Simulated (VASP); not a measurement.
A run of VASP 6.6.1 is set up as follows.

File POSCAR:

```
Al2GaN3
1.0
    5.9668951090     -1.6282455409      0.0000838664
    5.9668951090      1.6282455409      0.0000838664
   -1.9711446087      0.0000000000      7.4536965371
Al Ga N
4 2 6
Direct
    0.9441621743      0.9441621743      0.3894429285
    0.8887075682      0.8887075682      0.7771856451
    0.2226155739      0.2226155739      0.4444702351
    0.5541033629      0.5541033629      0.1131736144
    0.2773458305      0.2773458305      0.0573073534
    0.6098328850      0.6098328850      0.7215856879
    0.1477530891      0.1477530891      0.1850017897
    0.4815222361      0.4815222361      0.8524134126
    0.8182375701      0.8182375701      0.5151629409
    0.7645643260      0.7645643260      0.9015401990
    0.0950417405      0.0950417405      0.5643027971
    0.4314786434      0.4314786434      0.2432143864
```

Contents of INCAR.step1:

```
SYSTEM = Al2GaN3
PREC     = Accurate       ! precision mode
ENCUT    = 520            ! plane-wave cutoff, eV
ISMEAR   = 0              ! smearing method
SIGMA    = 0.02           ! smearing width, eV
LREAL    = .False.        ! projectors in reciprocal space
LASPH    = .True.         ! aspherical terms in the spheres
NELM     = 80             ! most SCF steps
NBANDS   = 46             ! bands
GGA      = PE             ! functional
ALGO     = Normal         ! electronic algorithm
EDIFF    = 1E-4           ! SCF threshold, eV
LWAVE    = .True.         ! write WAVECAR
LCHARG   = .False.        ! write CHGCAR
```

File INCAR.step2:

```
SYSTEM = Al2GaN3
PREC     = Accurate       ! precision mode
ENCUT    = 520            ! plane-wave cutoff, eV
EDIFF    = 1E-7           ! SCF threshold, eV
ISMEAR   = 0              ! smearing method
SIGMA    = 0.02           ! smearing width, eV
LREAL    = .False.        ! projectors in reciprocal space
LASPH    = .True.         ! aspherical terms in the spheres
NELM     = 80             ! most SCF steps
ALGO     = Normal         ! electronic algorithm
ISIF     = 2              ! what is computed and relaxed
LWAVE    = .False.        ! write WAVECAR
LCHARG   = .True.         ! write CHGCAR
METAGGA  = R2SCAN         ! meta-GGA
LMIXTAU  = .True.       
LELF     = .True.         ! ELF
LVHAR    = .True.       
NBANDS   = 46             ! bands
ISTART   = 1
```

The input KPOINTS:

```
regular mesh
0
Gamma
  8 8 4
  0 0 0
```

Potentials or basis: VASP PAW PBE potentials, release 64 (Al, Ga_d, N).

Launch:

```bash
$ cat potpaw_PBE.64/Al/POTCAR potpaw_PBE.64/Ga_d/POTCAR potpaw_PBE.64/N/POTCAR > POTCAR
$ cp INCAR.step1 INCAR
$ mpirun -np 1 vasp_std > vasp.out
$ cp INCAR.step2 INCAR
$ mpirun -np 1 vasp_std > vasp.out
```

Q: Estimate the band gap on the k mesh.

A: 2.98 eV.

Q: Estimate the pressure.

A: -19.2 GPa.

Q: Estimate the largest force.

A: 0.077 eV/Å.

Stress tensor (GPa, compression positive):
```
-18.79   0.00  -0.32
  0.00 -19.47   0.00
 -0.32   0.00 -19.23
```

Caveat: the cell differs from its parent crystal (equal strain along all axes, cell held: +4.0 %, then relaxed in part); the cell stands under tension; the PAW data sets were made with another functional, which shifts forces and pressure a little. A k mesh can miss the band edges.

The r2SCAN single point behind this (12 atoms in its input) took 32 min (wall time) on one MPI rank of Intel Xeon 6975P-C (Granite Rapids). The host was shared with other jobs.
